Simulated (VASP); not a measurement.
# NCH5 in VASP: settings compared

The runs below take NCH5 through single point, with RPBE, PBE+D3(BJ).

Everything below comes from runs of VASP 6.6.1. Logs are shortened: lines on timing, memory, paths and dates and some standing lists are left out, and cuts for length are marked.

## 1. The cell of the first run

The cell holds a molecule in a box, 7 atoms: a = 13.106 Å, b = 13.606 Å, c = 14.106 Å, α = 90.00°, β = 90.00°, γ = 90.00°.

## 2. Single point, RPBE

INCAR

```
PREC     = Accurate       # precision mode
ENCUT    = 520            # plane-wave cutoff, eV
EDIFF    = 1E-6           # SCF threshold, eV
ISMEAR   = 0              # smearing method
SIGMA    = 0.005          # smearing width, eV
LREAL    = F              # projectors in reciprocal space
LASPH    = T              # aspherical terms in the spheres
NELM     = 120            # most SCF steps
ALGO     = Normal         # electronic algorithm
ISIF     = 2              # what is computed and relaxed
LWAVE    = F              # write WAVECAR
LCHARG   = F              # write CHGCAR
GGA      = RP             # functional
NBANDS   = 16             # bands
GGA_COMPAT= F            
NELMDL   = -8
```

KPOINTS

```
Automatic mesh
0
Gamma
  1 1 1
```

POSCAR

```
H5CN
1.0
   13.1061477206      0.0000000000      0.0000000000
    0.0000000000     13.6061477206      0.0000000000
    0.0000000000      0.0000000000     14.1061477206
N C H
1 1 5
Direct
    0.5234137400      0.4892241600      0.5599146500
    0.4934070400      0.4993144500      0.4602390500
    0.5783220600      0.5395944600      0.5764198600
    0.4628982000      0.5042849800      0.6030772000
    0.4341713900      0.4447930100      0.4438095400
    0.4639860000      0.5724486600      0.4396397000
    0.5593059300      0.4827272400      0.4148545700
```

Potentials or basis: VASP PAW PBE potentials, release 64 (N, C, H).

The run is started by

```sh
$ cat potpaw_PBE.64/N/POTCAR potpaw_PBE.64/C/POTCAR potpaw_PBE.64/H/POTCAR > POTCAR
$ mpirun -np 1 vasp_gam > vasp.out
```

OUTCAR:

```text
PREC = Accurate
   ENCUT = 520
   EDIFF = 1E-6
   ISMEAR = 0
   LREAL = F
   LASPH = T
   NELM = 120
   ISIF = 2
   GGA = RP
   NELMDL = -8

 ion  position               nearest neighbor table
   1  0.523  0.489  0.560-   4 1.02   3 1.02   2 1.47
   2  0.493  0.499  0.460-   7 1.10   5 1.10   6 1.11   1 1.47
   3  0.578  0.540  0.576-   1 1.02
   4  0.463  0.504  0.603-   1 1.02
   5  0.434  0.445  0.444-   2 1.10
   6  0.464  0.572  0.440-   2 1.11
   7  0.559  0.483  0.415-   2 1.10

  LATTYP: Found a simple orthorhombic cell.
 ALAT       =    13.1061477206
 B/A-ratio  =     1.0381500354
 C/A-ratio  =     1.0763000709

  Lattice vectors:

 A1 = (  13.1061477206,   0.0000000000,   0.0000000000)
 A2 = (   0.0000000000,  13.6061477206,   0.0000000000)
 A3 = (   0.0000000000,   0.0000000000,  14.1061477206)

Analysis of symmetry for initial positions (statically):
=====================================================================
 Subroutine PRICEL returns:
 Original cell was already a primitive cell.

 Routine SETGRP: Setting up the symmetry group for a
 simple orthorhombic supercell.

 Subroutine GETGRP returns: Found  1 space group operations
 (whereof  1 operations were pure point group operations)
 out of a pool of  8 trial point group operations.

The static configuration has the point symmetry C_1 .

Analysis of symmetry for dynamics (positions and initial velocities):
=====================================================================
 Subroutine PRICEL returns:
 Original cell was already a primitive cell.

 Routine SETGRP: Setting up the symmetry group for a
 simple orthorhombic supercell.

 Subroutine GETGRP returns: Found  1 space group operations
 (whereof  1 operations were pure point group operations)
 out of a pool of  8 trial point group operations.

The dynamic configuration has the point symmetry C_1 .

 Subroutine INISYM returns: Found  1 space group operations
 (whereof  1 operations are pure point group operations),
 and found     1 'primitive' translations

----------------------------------------------------------------------------------------

                                     Primitive cell

  volume of cell :    2515.4673

  direct lattice vectors                    reciprocal lattice vectors
    13.106147721  0.000000000  0.000000000     0.076300071  0.000000000  0.000000000
     0.000000000 13.606147721  0.000000000     0.000000000  0.073496189  0.000000000
     0.000000000  0.000000000 14.106147721     0.000000000  0.000000000  0.070891077

  length of vectors
    13.106147721 13.606147721 14.106147721     0.076300071  0.073496189  0.070891077

  position of ions in fractional coordinates (direct lattice)
     0.523413740  0.489224160  0.559914650
     0.493407040  0.499314450  0.460239050
     0.578322060  0.539594460  0.576419860
     0.462898200  0.504284980  0.603077200
     0.434171390  0.444793010  0.443809540
     0.463986000  0.572448660  0.439639700
     0.559305930  0.482727240  0.414854570

  ion indices of the primitive-cell ions
   primitive index   ion index
                 1           1
                 2           2
                 3           3
                 4           4
                 5           5
                 6           6
                 7           7

----------------------------------------------------------------------------------------

 KPOINTS: Automatic mesh

Automatic generation of k-mesh.
 Grid dimensions read from file:
 generate k-points for:    1    1    1

 Generating k-lattice:

  Cartesian coordinates                     Fractional coordinates (reciprocal lattice)
     0.076300071  0.000000000  0.000000000     1.000000000  0.000000000  0.000000000
     0.000000000  0.073496189  0.000000000     0.000000000  1.000000000  0.000000000
     0.000000000  0.000000000  0.070891077     0.000000000  0.000000000  1.000000000

  Length of vectors
     0.076300071  0.073496189  0.070891077

  Shift w.r.t. Gamma in fractional coordinates (k-lattice)
     0.000000000  0.000000000  0.000000000

 Subroutine IBZKPT returns following result:
 ===========================================

 Found      1 irreducible k-points:

 Following reciprocal coordinates:
            Coordinates               Weight
  0.000000  0.000000  0.000000      1.000000
   k-points           NKPTS =      1   k-points in BZ     NKDIM =      1   number of bands    NBANDS=     16
   number of dos      NEDOS =    301   number of ions     NIONS =      7
   total plane-waves  NPLWV = ******
   dimension x,y,z NGX =    98 NGY =  108 NGZ =  108
   dimension x,y,z NGXF=   196 NGYF=  216 NGZF=  216
   ions per type =               1   1   5
   NGX,Y,Z   is equivalent  to a cutoff of  12.43, 13.20, 12.73 a.u.
   NGXF,Y,Z  is equivalent  to a cutoff of  24.86, 26.39, 25.46 a.u.
 SYSTEM =  unknown system
   PREC   = accura    normal or accurate (medium, high low for compatibility)
   ISTART =      0    job   : 0-new  1-cont  2-samecut
   ICHARG =      2    charge: 1-file 2-atom 10-const
   ISPIN  =      1    spin polarized calculation?
   LNONCOLLINEAR =      F non collinear calculations
   LSORBIT =      F    spin-orbit coupling
   LASPH  =      T    aspherical Exc in radial PAW
   ENCUT  =  520.0 eV  38.22 Ry    6.18 a.u.  24.37 25.30 26.23*2*pi/ulx,y,z
   NELM   =    120;   NELMIN=  2; NELMDL= -8     # of ELM steps
   EDIFF  = 0.1E-05   stopping-criterion for ELM
   LREAL  =      F    real-space projection
   EDIFFG = 0.1E-04   stopping-criterion for IOM
   NSW    =      0    number of steps for IOM
   IBRION =     -1    ionic relax: 0-MD 1-quasi-New 2-CG
   NFREE  =      0    steps in history (QN), initial steepest desc. (CG)
   ISIF   =      2    stress and relaxation
   ISYM   =      2    0-nonsym 1-usesym 2-fastsym
   POTIM  = 0.5000    time-step for ionic-motion
   TEBEG  =    0.0;   TEEND  =   0.0 temperature during run
   PSTRESS=    0.0 pullay stress
   NELECT =      14.0000    total number of electrons
   NUPDOWN=      -1.0000    fix difference up-down
   EMIN   =  10.00;   EMAX   =-10.00  energy-range for DOS
   EFERMI =   0.00;   METHOD = LEGACY
   ISMEAR =     0;   SIGMA  =   0.01  broadening in eV -4-tet -1-fermi 0-gaus
   EFERMI_NEDOS =   21; number of points for ismear=-14 and -15
   IALGO  =     38    algorithm
   IMIX   =      4    mixing-type and parameters
     AMIX     =   0.40;   BMIX     =  1.00
     AMIX_MAG =   1.60;   BMIX_MAG =  1.00
  volume/ion in A,a.u.               =     359.35      2425.03
  Fermi-wavevector in a.u.,A,eV,Ry     =   0.290120  0.548248  1.145199  0.084170
  Thomas-Fermi vector in A             =   1.148531
   LORBIT       =      0    0 simple, 1 ext, 2 COOP (PROOUT), +10 PAW based schemes
   GGA     = RP    functional components
   LHFCALC =     F    Hartree Fock is set to
   AEXX    =    0.0000 exact exchange contribution
   IVDW    =     0    specifies the selected vdW correction
   LEPSILON=     F    determine dielectric tensor
   LRPA    =     F    only Hartree local field effects (RPA)
 non-spin polarized calculation
 Gauss-broadening in eV      SIGMA  =   0.01
  energy-cutoff  :      520.00
  volume of cell :     2515.47
 maximum number of plane-waves:     33860
 NGX is ok and might be reduce to    98

 number of electron      14.0000000 magnetization

 Free energy of the ion-electron system (eV)
  ---------------------------------------------------
  ext. energy  EPLUGINS =         0.00000000
  ---------------------------------------------------
  free energy    TOTEN  =       -35.39346455 eV

  energy without entropy =      -35.39346455  energy(sigma->0) =      -35.39346455

 E-fermi :  -5.2694     XC(G=0):  -0.4112

 val. band max:       -5.3339495188   @ k =   0.0000   0.0000   0.0000
 cond. band min:      -0.6670616602   @ k =   0.0000   0.0000   0.0000
 fundamental gap:      4.6668878586
 Fermi energy:        -5.2693681719

 k-point     1 :       0.0000    0.0000    0.0000
  band No.  band energies     occupation
      1     -21.6777      2.00000
      2     -16.1196      2.00000
      3     -11.8461      2.00000
      4     -10.6027      2.00000
      5      -9.6025      2.00000
      6      -8.7000      2.00000
[... 8 lines left out ...]
     15       1.0759      0.00000
     16       1.1990      0.00000

------------------------ aborting loop because EDIFF is reached ----------------------------------------

  FORCE on cell =-STRESS in cart. coord.  units (eV):
  Direction    XX          YY          ZZ          XY          YZ          ZX
  --------------------------------------------------------------------------------------
  -------------------------------------------------------------------------------------
  Total        0.0554019      0.0040432      0.4082114      0.0013453     -0.0229872      0.1000900
  in kB        0.0352872      0.0025752      0.2600022      0.0008569     -0.0146412      0.0637504
  external PRESSURE =       0.0992882 kB  Pullay stress =       0.0000000 kB

 VOLUME and BASIS-vectors are now :
 -----------------------------------------------------------------------------
  energy-cutoff  :      520.00
  volume of cell :     2515.47
      direct lattice vectors                 reciprocal lattice vectors
    13.106147721  0.000000000  0.000000000     0.076300071  0.000000000  0.000000000
     0.000000000 13.606147721  0.000000000     0.000000000  0.073496189  0.000000000
     0.000000000  0.000000000 14.106147721     0.000000000  0.000000000  0.070891077

 POSITION                                       TOTAL-FORCE (eV/Angst)
 -----------------------------------------------------------------------------------
      6.85994      6.65646      7.89824         0.075254     -0.042831      0.248589
      6.46667      6.79375      6.49220        -0.056798      0.007492     -0.217668
      7.57957      7.34180      8.13106         0.027129      0.018047      0.024561
      6.06681      6.86138      8.50710        -0.019006      0.004063      0.036877
      5.69031      6.05192      6.26044        -0.041823     -0.037087     -0.019778
      6.08107      7.78882      6.20162        -0.026908      0.060325     -0.031490
      7.33035      6.56806      5.85200         0.042152     -0.010009     -0.041092
 -----------------------------------------------------------------------------------
    total drift:                                0.000089      0.000398     -0.000093

  FREE ENERGIE OF THE ION-ELECTRON SYSTEM (eV)
  ---------------------------------------------------
  free  energy   TOTEN  =       -35.3934645503 eV

  energy  without entropy=      -35.3934645503  energy(sigma->0) =      -35.39346455
```

Wall time 5.1 min (1 thread of Intel Xeon 8481C, shared host); peak memory 1.6 GiB.

What came out:

```
Free energy                     : -35.3935 eV
Largest force                   : 0.263 eV/Å
Gap between the frontier levels : 4.67 eV
```

Forces on the atoms (eV/Å):
```
N    0.075 -0.043  0.249
C   -0.057  0.007 -0.218
H    0.027  0.018  0.025
H   -0.019  0.004  0.037
H   -0.042 -0.037 -0.020
H   -0.027  0.060 -0.031
H    0.042 -0.010 -0.041
```

Levels at points of the mesh, in eV from the valence-band top:
```csv
k point,band 3,band 4,band 5,band 6,band 7,band 8,band 9,band 10,band 11,band 12
"(0.00, 0.00, 0.00)",-6.51,-5.27,-4.27,-3.37,0.00,4.67,5.34,5.65,5.66,5.80
```

Caveat: the PAW data sets were made with another functional, which shifts forces and pressure a little.

## 3. Single point, PBE+D3(BJ)

INCAR

```
PREC = Accurate ; ENCUT = 520
EDIFF = 1E-6 ; ISMEAR = 0
SIGMA = 0.005 ; LREAL = False
LASPH = True ; NELM = 120
ALGO = Normal ; ISIF = 2
LWAVE = False ; LCHARG = False
GGA = PE ; IVDW = 12
NBANDS = 16 ; GGA_COMPAT = False
NELMDL = -8
```

KPOINTS is that of step 2.

POSCAR is that of step 2.

Potentials or basis: VASP PAW PBE potentials, release 64 (N, C, H).

The run is started by

```sh
$ cat potpaw_PBE.64/N/POTCAR potpaw_PBE.64/C/POTCAR potpaw_PBE.64/H/POTCAR > POTCAR
$ mpirun -np 1 vasp_gam > vasp.out
```

Wall time 4.2 min (1 thread of Intel Xeon (Emerald Rapids), shared host); peak memory 1.6 GiB.

Results (log left out):

- Free energy: -35.7474 eV
- Largest force: 0.066 eV/Å
- Gap between the frontier levels: 4.76 eV
- Dispersion energy per atom: -0.010 eV

Forces in eV/Å, atoms in the order of the input:
```
N   -0.006  0.050  0.042
C   -0.005 -0.014 -0.036
H    0.008 -0.020  0.008
H    0.008 -0.020  0.009
H   -0.004 -0.008 -0.006
H   -0.007  0.016 -0.008
H    0.005 -0.004 -0.009
```

Levels at points of the mesh, in eV from the valence-band top:
| k point | band 5 | band 6 | band 7 | band 8 | band 9 | band 10 |
| --- | --- | --- | --- | --- | --- | --- |
| (0.00, 0.00, 0.00) | -4.28 | -3.35 | 0.00 | 4.76 | 5.42 | 5.69 |
